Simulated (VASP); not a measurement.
Here is a VASP 6.6.1 calculation.

The input INCAR:

```
SYSTEM = CsBr
PREC = Accurate
ENCUT = 500
EDIFF = 1E-6
ISMEAR = 0
SIGMA = 0.01
LREAL = .False.
LASPH = .True.
NELM = 120
ALGO = Normal
ISIF = 2
LWAVE = .False.
LCHARG = .False.
GGA = CA
NBANDS = 15
GGA_COMPAT = .False.
```

KPOINTS

```
regular mesh
0
Gamma
  2 2 2
  0 0 0
```

The input POSCAR:

```
CsBr
1.0
    0.0000000000      4.0917654322      4.0917654322
    4.0917654322      0.0000000000      4.0917654322
    4.0917654322      4.0917654322      0.0000000000
Cs Br
1 1
Direct
    0.0000000000      0.0000000000      0.0000000000
    0.2500000000      0.2500000000      0.2500000000
```

Potentials or basis: VASP PAW LDA potentials, release 64 (Cs_sv, Br).

Command:

```bash
$ cat potpaw_LDA.64/Cs_sv/POTCAR potpaw_LDA.64/Br/POTCAR > POTCAR
$ mpirun -np 1 vasp_std > vasp.out
```

Problem. What does it give for the pressure?

Solution. -0.9 GPa.

Problem. Estimate the band gap on the k mesh.

Solution. 3.75 eV (least direct gap 3.94 eV).

Caveat: the k points lie up to 0.66 Å⁻¹ apart; the structure was generated, so it needn't be the stable form of CsBr; spin-orbit coupling is left out, which moves the levels of the heavy elements. A k mesh can miss the band edges.

The LDA single point behind this (2 atoms in its input) took 15 s on one MPI rank of Intel Xeon 8259CL. The host was shared with other jobs, which can slow a run.
